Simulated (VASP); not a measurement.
# Zn (P6_3/mmc) in VASP: further runs, part 2 of 2

VASP 6.6.1. The steps go on from the part before.

### 3 Relaxation of cell and atoms, LDA

This run uses another cell than the first one, of 15.33 Å³/atom.

File INCAR:

```
SYSTEM = Zn
ALGO = Normal
EDIFF = 1E-6
EDIFFG = -0.01
ENCUT = 600
GGA = CA
IBRION = 2
ISIF = 3
ISMEAR = -1
LASPH = .TRUE.
LCHARG = .FALSE.
LREAL = .FALSE.
LWAVE = .FALSE.
NELM = 80
NSW = 60
PREC = Accurate
SIGMA = 0.02
```

File KPOINTS:

```
k-points
0
G
  11 11 5
  0 0 0
```

File POSCAR:

```
Zn
1.0
    2.6700000000      0.0000000000      0.0000000000
   -1.3350000000      2.3122878300      0.0000000000
    0.0000000000      0.0000000000      4.9660000000
Zn
2
Direct
    0.3333333333      0.6666666667      0.2500000000
    0.6666666667      0.3333333333      0.7500000000
```

Potentials or basis: VASP PAW LDA potentials, release 64 (Zn).

The run is started by

```bash
> cat potpaw_LDA.64/Zn/POTCAR > POTCAR
> mpirun -np 1 vasp_std > vasp.out
```

OUTCAR:

```text
SYSTEM = Zn
   EDIFF = 1E-6
   EDIFFG = -0.01
   ENCUT = 600
   GGA = CA
   IBRION = 2
   ISIF = 3
   ISMEAR = -1
   LASPH = .TRUE.
   LREAL = .FALSE.
   NELM = 80
   NSW = 60
   PREC = Accurate

 ion  position               nearest neighbor table
   1  0.333  0.667  0.250-   2 2.92   2 2.92   2 2.92   2 2.92   2 2.92   2 2.92
   2  0.667  0.333  0.750-   1 2.92   1 2.92   1 2.92   1 2.92   1 2.92   1 2.92

  LATTYP: Found a hexagonal cell.
 ALAT       =     2.6700000000
 C/A-ratio  =     1.8599250936

  Lattice vectors:

 A1 = (   2.6700000000,   0.0000000000,   0.0000000000)
 A2 = (  -1.3350000000,   2.3122878300,   0.0000000000)
 A3 = (   0.0000000000,   0.0000000000,   4.9660000000)

Analysis of symmetry for initial positions (statically):
=====================================================================
 Subroutine PRICEL returns:
 Original cell was already a primitive cell.

 Routine SETGRP: Setting up the symmetry group for a
 hexagonal supercell.

 Subroutine GETGRP returns: Found 24 space group operations
 (whereof 12 operations were pure point group operations)
 out of a pool of 24 trial point group operations.

[... 175 lines left out ...]
  external PRESSURE =     -87.3467301 kB  Pullay stress =       0.0000000 kB
[... 89 lines left out ...]
  FREE ENERGIE OF THE ION-ELECTRON SYSTEM (eV)
  ---------------------------------------------------
  free  energy   TOTEN  =        -3.7378090157 eV

  energy  without entropy=       -3.7367777515  energy(sigma->0) =       -3.73729338

[... ionic steps 4 to 7 ...]

--------------------------------------- Ionic step        8  -------------------------------------------

 number of electron      24.0000007 magnetization

------------------------ aborting loop because EDIFF is reached ----------------------------------------
[... 67 lines left out ...]
--------------------------------------- Ionic step       10  -------------------------------------------

 number of electron      24.0000008 magnetization

 Free energy of the ion-electron system (eV)
  ---------------------------------------------------
  ext. energy  EPLUGINS =         0.00000000
  ---------------------------------------------------
  free energy    TOTEN  =        -3.76773688 eV

  energy without entropy =       -3.76701664  energy(sigma->0) =       -3.76737676

 E-fermi :   4.0298     XC(G=0): -12.5754

 val. band max:        3.9939326763   @ k =   0.1818   0.1818   0.0000
 cond. band min:       4.0308157098   @ k =   0.2727   0.0909   0.0000
 fundamental gap:      0.0368830336
 Fermi energy:         4.0298198477

 k-point     1 :       0.0000    0.0000    0.0000
  band No.  band energies     occupation
      1      -7.5943      2.00000
      2      -5.2909      2.00000
      3      -4.3900      2.00000
      4      -4.2409      2.00000
      5      -4.2409      2.00000
      6      -4.1485      2.00000
[... 433 lines left out ...]
      3      -4.5001      2.00000
      4      -4.4145      2.00000
      5      -4.3335      2.00000
      6      -4.1334      2.00000
[... 8 lines left out ...]
     15      14.1325      0.00000
     16      16.2298      0.00000

 [... further k-points ...]
[... 5 lines left out ...]
  --------------------------------------------------------------------------------------
  -------------------------------------------------------------------------------------
  Total        0.0031824      0.0031824     -0.0112840      0.0000000      0.0000000      0.0000000
  in kB        0.1898442      0.1898442     -0.6731305      0.0000000      0.0000000      0.0000000
  external PRESSURE =      -0.0978141 kB  Pullay stress =       0.0000000 kB
[... 17 lines left out ...]
  FREE ENERGIE OF THE ION-ELECTRON SYSTEM (eV)
  ---------------------------------------------------
  free  energy   TOTEN  =        -3.7677368839 eV

  energy  without entropy=       -3.7670166405  energy(sigma->0) =       -3.76737676

 reached required accuracy - stopping structural energy minimisation
```

OSZICAR:

```text
N       E                     dE             d eps       ncg     rms          rms(c)
DAV:   1     0.102239943392E+03    0.10224E+03   -0.13932E+04  1568   0.260E+03
[... 84 lines left out ...]
       N       E                     dE             d eps       ncg     rms          rms(c)
DAV:   1    -0.378570805178E+01   -0.18454E-01   -0.19650E-01  1536   0.932E+00    0.939E-01
DAV:   2    -0.376998587244E+01    0.15722E-01   -0.58420E-02  1552   0.570E+00    0.315E-01
DAV:   3    -0.376841583938E+01    0.15700E-02   -0.88775E-04  1896   0.485E-01    0.171E-01
DAV:   4    -0.376773399690E+01    0.68184E-03   -0.14357E-04  2248   0.253E-01    0.775E-03
DAV:   5    -0.376773666389E+01   -0.26670E-05   -0.24721E-05  1584   0.542E-02    0.418E-03
DAV:   6    -0.376773688394E+01   -0.22005E-06   -0.13533E-07   864   0.704E-03
  10 F= -.37677369E+01 E0= -.37673768E+01  d E =-.431653E-04
```

CONTCAR:

```text
Zn
   1.00000000000000
     2.6272152136269917   -0.0000000000000000    0.0000000000000000
    -1.3136076068134959    2.2752351180041144    0.0000000000000000
     0.0000000000000000    0.0000000000000000    4.4931511565794713
  Zn
     2
Direct
     0.3333333332999970    0.6666666667000030    0.2500000000000000
     0.6666666667000030    0.3333333332999970    0.7500000000000000

  0.00000000E+00  0.00000000E+00  0.00000000E+00
  0.00000000E+00  0.00000000E+00  0.00000000E+00
```

Run time: 4.1 min. Hardware: 1 thread of Oxide Virtual Turin-like, shared host; peak memory 0.13 GiB.

What came out:

```
Free energy                           : -3.7677 eV
Relaxed volume                        : 13.43 Å³/atom
Relaxed cell                          : a = 2.627 Å, b = 2.627 Å, c = 4.493 Å, α = 90.00°, β = 90.00°, γ = 120.00°
Space group after relaxing (to 0.1 Å) : P6_3/mmc (No. 194)
Energy gained by relaxing             : 66.1 meV/atom
Ionic steps                           : 10
Pressure after relaxing               : 0.0 GPa
Band gap on the k mesh                : zero (bands 12 and 13 overlap by 3.25 eV)
```

Stress tensor (GPa, compression positive):
```
 0.02  0.00  0.00
 0.00  0.02  0.00
 0.00  0.00 -0.07
```

The path:
| step | energy change (eV) | largest force (eV/Å) | pressure (GPa) | volume (Å³) |
| --- | --- | --- | --- | --- |
| 1 | 0.0000 | 0.0000 | -8.73 | 30.66 |
| 2 | -0.1016 | 0.0000 | 1.07 | 27.10 |
| 3 | -0.1023 | 0.0000 | 0.07 | 27.34 |
| 4 | -0.1070 | 0.0000 | -0.11 | 27.27 |
| 5 | -0.1298 | 0.0000 | -0.23 | 27.04 |
| 6 | -0.1125 | 0.0000 | 2.41 | 26.47 |
| 7 | -0.1322 | 0.0000 | -0.26 | 26.92 |
| 8 | -0.1322 | 0.0000 | -0.42 | 26.93 |
| 9 | -0.1318 | 0.0000 | 0.85 | 26.67 |
| 10 | -0.1323 | 0.0000 | -0.01 | 26.86 |

Final structure:
```
Zn
1.0
     2.62722    0.00000    0.00000
    -1.31361    2.27524    0.00000
     0.00000    0.00000    4.49315
Zn
2
Direct
  0.33333 0.66667 0.25000
  0.66667 0.33333 0.75000
```

Levels at points of the mesh, in eV from the Fermi level:
```
           k point  band 9  band 10  band 11  band 12  band 13  band 14  band 15  band 16
(0.00, 0.00, 0.00)   -7.93    -7.55    -7.55    -3.98    -2.11    16.99    16.99    18.92
```

The gap in the log of VASP goes by the Fermi energy; the results here count the filled bands.